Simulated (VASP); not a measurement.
Set up this calculation in VASP 6.6.1, as the native input.

```
Task                   : relaxation of cell and atoms
Functional             : PBE
Potentials or basis    : VASP PAW PBE potentials, release 64 (Cr_pv)
Cutoff                 : 600 eV
k mesh                 : 13 × 13 × 13
Occupations            : fermi-dirac, width 0.1 eV
Spin                   : no spin polarisation
Dipole correction      : no
Further INCAR settings : ALGO = Normal; EDIFF = 1e-06; IBRION = 2; EDIFFG = -0.01; NSW = 80; ISIF = 3
```

The structure of Cr lies in POSCAR:

```
Cr
1.0
    2.3484326893      0.0000000000      0.0000000000
    0.0000000000      2.3484326893      0.0000000000
    0.0000000000      0.0000000000      2.3484326893
Cr
1
Direct
    0.0000000000      0.0000000000      0.0000000000
```

The input as run:

INCAR

```
ALGO = Normal
EDIFF = 1E-6
EDIFFG = -0.01
ENCUT = 600
GGA = PE
IBRION = 2
ISIF = 3
ISMEAR = -1
LASPH = True
LCHARG = False
LREAL = False
LWAVE = False
NELM = 80
NSW = 80
PREC = Accurate
SIGMA = 0.1
```

KPOINTS

```
k-points
0
Gamma
  13 13 13
```

Potentials or basis: VASP PAW PBE potentials, release 64 (Cr_pv).

Launch:

```sh
$ cat potpaw_PBE.64/Cr_pv/POTCAR > POTCAR
$ mpirun -np 1 vasp_std > vasp.out
```

Results of the run:

* Relaxed volume: 12.78 Å³/atom
* Relaxed cell: a = 2.338 Å, b = 2.338 Å, c = 2.338 Å, α = 90.00°, β = 90.00°, γ = 90.00°
* Space group after relaxing (to 0.05 Å): Pm-3m (No. 221)
* Energy gained by relaxing: 1.4 meV/atom
* Ionic steps: 3
* Pressure after relaxing: 0.0 GPa
* Band gap on the k mesh: zero (band 6 reaches 10.72 eV, above the bottom of band 7 at 9.21 eV)

Caveat: the run has no spin polarisation.

Run time: 17 s on 1 thread of Intel Xeon 6975P-C, with other jobs on the host, peak memory 0.13 GiB.
